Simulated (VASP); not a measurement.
CsBr: single point with PBE

CsBr:

```xyz
2
Lattice="4.2337 0.0000 0.0000 0.0000 4.2337 0.0000 0.0000 0.0000 4.3925" Properties=species:S:1:pos:R:3 pbc="T T T"
Cs    0.0000    0.0000    0.0000
Br    2.1169    2.1169    2.1962
```

* Program: VASP 6.6.1
* Task: single point
* Functional: PBE
* Potentials or basis: VASP PAW PBE potentials, release 64 (Cs_sv, Br)
* Cutoff: 500 eV
* k mesh: 5 × 5 × 5
* Occupations: gaussian, width 0.05 eV
* Spin: no spin polarisation
* Dipole correction: no
* Further INCAR settings: ALGO = Normal; EDIFF = 1e-06; NBANDS = 15

The pressure is 1.1 GPa and the band gap on the k mesh is 4.45 eV.

Stress tensor (GPa, compression positive):
```
1.38 0.00 0.00
0.00 1.38 0.00
0.00 0.00 0.53
```

Levels at points of the mesh, in eV from the valence-band top:
| k point | band 4 | band 5 | band 6 | band 7 | band 8 | band 9 | band 10 | band 11 | band 12 | band 13 |
| --- | --- | --- | --- | --- | --- | --- | --- | --- | --- | --- |
| (0.00, 0.00, 0.00) | -6.40 | -6.40 | -0.13 | 0.00 | 0.00 | 4.45 | 4.85 | 4.90 | 8.98 | 8.98 |

Wall time 19 s on 1 thread of Intel Xeon 8259CL, on a shared host, peak memory 0.18 GiB.

Caveat: spin-orbit coupling is left out, which moves the levels of the heavy elements. As with any semilocal functional, this PBE gap is likely too small.
